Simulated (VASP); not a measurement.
A run of VASP 6.6.1 is set up as follows.

INCAR

```
SYSTEM = Sr3Re
PREC = Accurate
ENCUT = 600
EDIFF = 1E-6
ISMEAR = 0
SIGMA = 0.1
LREAL = .FALSE.
LASPH = .TRUE.
NELM = 100
ALGO = Fast
ISIF = 3
LWAVE = .FALSE.
LCHARG = .FALSE.
GGA = PE
IBRION = 2
NSW = 100
EDIFFG = -0.01
```

KPOINTS

```
Automatic mesh
0
G
  10 10 10
  0 0 0
```

File POSCAR:

```
Sr3Re
1.0
    5.0546819719      0.0000000000      0.0000000000
    0.0000000000      5.0546819719      0.0000000000
    0.0000000000      0.0000000000      5.0546819719
Sr Re
3 1
Direct
    0.0000000000      0.5000000000      0.5000000000
    0.5000000000      0.0000000000      0.5000000000
    0.5000000000      0.5000000000      0.0000000000
    0.0000000000      0.0000000000      0.0000000000
```

Potentials or basis: VASP PAW PBE potentials, release 64 (Sr_sv, Re).

Command:

```bash
$ cat potpaw_PBE.64/Sr_sv/POTCAR potpaw_PBE.64/Re/POTCAR > POTCAR
$ mpirun -np 1 vasp_std > vasp.out
```

Task: Predict the band gap on the k mesh.

Result: Zero (an odd number of electrons rules out a gap without spin polarisation).

Task: Estimate the relaxed volume.

Result: 32.51 Å³/atom.

Final structure:
```
Sr Re
1.0
     5.06624    0.00000    0.00000
     0.00000    5.06624    0.00000
     0.00000    0.00000    5.06624
Sr Re
3 1
Direct
  0.00000 0.50000 0.50000
  0.50000 0.00000 0.50000
  0.50000 0.50000 0.00000
  0.00000 0.00000 0.00000
```

Caveat: spin-orbit coupling is left out, which moves the levels of the heavy elements.

Timing: the PBE cell relaxation behind this (4 atoms in its input) took 6.5 min on one MPI rank of Intel Xeon 6975P-C (Granite Rapids). The host was shared with other jobs.
